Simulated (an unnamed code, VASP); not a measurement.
# ZrSi2 in VASP and in the unnamed code

```
Zr Si
1.0
     1.87738   -7.46445    0.00000
     1.87738    7.46445    0.00000
     0.00000    0.00000    3.72032
Zr Si
2 4
Direct
  0.10540 0.89460 0.25000
  0.89460 0.10540 0.75000
  0.75040 0.24960 0.25000
  0.24960 0.75040 0.75000
  0.44780 0.55220 0.25000
  0.55220 0.44780 0.75000
```

Alike in both runs: task single point; functional PBE; k mesh 7 × 7 × 7; occupations fermi-dirac, width 0.05 eV; no spin polarisation.

|  | VASP | unnamed code |
| --- | --- | --- |
| version | VASP 6.6.1 | unnamed code |
| potentials or method | VASP PAW PBE potentials, release 64 (Zr_sv, Si) | unnamed-code PAW |
| plane-wave cutoff (eV) | 520 | 420 |
| valence electrons in the cell | 40 | 40 |

|  | VASP | unnamed code | unnamed code less VASP |
| --- | --- | --- | --- |
| gap on the k mesh at the Fermi level (eV) | none | none | - |
| pressure (GPa) | -4.0 | -4.0 | -0.02 |
| traceless stress, the component that is largest in VASP (GPa) | 1.00 | 1.00 | -0.003 |
| rms of the force components (eV/Å) | 0.039 | 0.041 | +0.0019 |

Atom by atom the forces differ by 0.003 eV/Å (rms over components). A gap of «none» marks a metal or a gap that the smearing closes.

Time and hardware:

|  | VASP | unnamed code |
| --- | --- | --- |
| wall time | not given | 5.7 s |
| run on | 1 core | 2 threads |
| processor | Intel Xeon Platinum 8259CL (Skylake/Cascade Lake) | Arm Neoverse V2 |
| launch command | `mpirun -np 1 vasp_std > vasp.out` | `dft run input.yaml --threads 2 --pin off --max-ram 5120MiB --backend cpu --events-out ev --progress --plain --runs-dir out` |

Each time is that of a single run on a host shared with other jobs, which can slow it. A run may also have computed things that aren't shown. The unnamed code was a development build.
